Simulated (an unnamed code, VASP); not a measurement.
## Co in VASP and in the unnamed code

```
CELL_PARAMETERS angstrom
0.00000 2.56953 2.56953
2.56953 0.00000 2.56953
2.56953 2.56953 0.00000
ATOMIC_POSITIONS crystal
Co 0.12500 0.12500 0.12500
Co 0.87500 0.87500 0.87500
```

Alike in both runs: task single point; functional RPBE; k mesh 17 × 17 × 17; occupations fermi-dirac, width 0.05 eV; collinear spin.

|  | VASP | unnamed code |
| --- | --- | --- |
| version | VASP 6.6.1 | unnamed code |
| potentials or method | VASP PAW PBE potentials, release 64 (Co) | plane waves (420 eV) with PAW, scalar-relativistic |
| plane-wave cutoff (eV) | 520 | 420 |
| valence electrons in the cell | 18 | 34 |

VASP gave:

* net moment per atom (μB): 1.75
* size of the moment on the site where the two differ most (μB): 1.75

Which values does the unnamed code return?

net moment per atom (μB): 1.76; size of the moment on the site where the two differ most (μB): 1.79.

VASP's potentials were made for PBE, not for RPBE. Site moments also hang on the region over which each program counts them. VASP's potentials hold 18 valence electrons a cell and the unnamed code's 34, so a difference there can come from the potentials and not from the codes.
